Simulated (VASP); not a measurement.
Write the native input for VASP 6.6.1 that does the following.

* Task: single point
* Functional: LDA
* Potentials or basis: VASP PAW LDA potentials, release 64 (Sn_d, O)
* Cutoff: 600 eV
* k mesh: 4 × 4 × 4
* Occupations: gaussian, width 0.01 eV
* Spin: no spin polarisation
* Dipole correction: no
* Further INCAR settings: ALGO = Normal; EDIFF = 1e-06; NBANDS = 35

The structure of SnO2 lies in POSCAR:

```
SnO2
1.0
    4.7605737245      0.0000000000      0.0000000000
    0.0000000000      4.7605737245      0.0000000000
    0.0000000000      0.0000000000      3.2000802711
Sn O
2 4
Direct
    0.0000000000      0.0000000000      0.0000000000
    0.5000000000      0.5000000000      0.5000000000
    0.3058781125      0.3058781125      0.0000000000
    0.1941218875      0.8058781125      0.5000000000
    0.8058781125      0.1941218875      0.5000000000
    0.6941218875      0.6941218875      0.0000000000
```

These files were run (other wordings do the same):

INCAR

```
SYSTEM = SnO2
  ALGO = Normal
  EDIFF = 1E-6
  ENCUT = 600
  GGA = CA
  GGA_COMPAT = .False.
  ISIF = 2
  ISMEAR = 0
  LASPH = .True.
  LCHARG = .True.
  LELF = .True.
  LREAL = .False.
  LVHAR = .True.
  LWAVE = .False.
  NBANDS = 35
  NELM = 120
  PREC = Accurate
  SIGMA = 0.01
```

KPOINTS

```
k-points
0
Gamma
  4 4 4
  0 0 0
```

Potentials or basis: VASP PAW LDA potentials, release 64 (Sn_d, O).

Command:

```console
$ cat potpaw_LDA.64/Sn_d/POTCAR potpaw_LDA.64/O/POTCAR > POTCAR
$ mpirun -np 1 vasp_std > vasp.out
```

It gave:

```
Pressure               : -3.0 GPa
Largest force          : 0.054 eV/Å
Band gap on the k mesh : 0.98 eV
```

Caveat: the k points lie up to 0.49 Å⁻¹ apart; the structure was generated, so it needn't be the stable form of SnO2; spin-orbit coupling is left out, which moves the levels of the heavy elements.

Run time: 43 s on 1 thread of Intel Xeon 8259CL, on a shared host, peak memory 0.19 GiB.
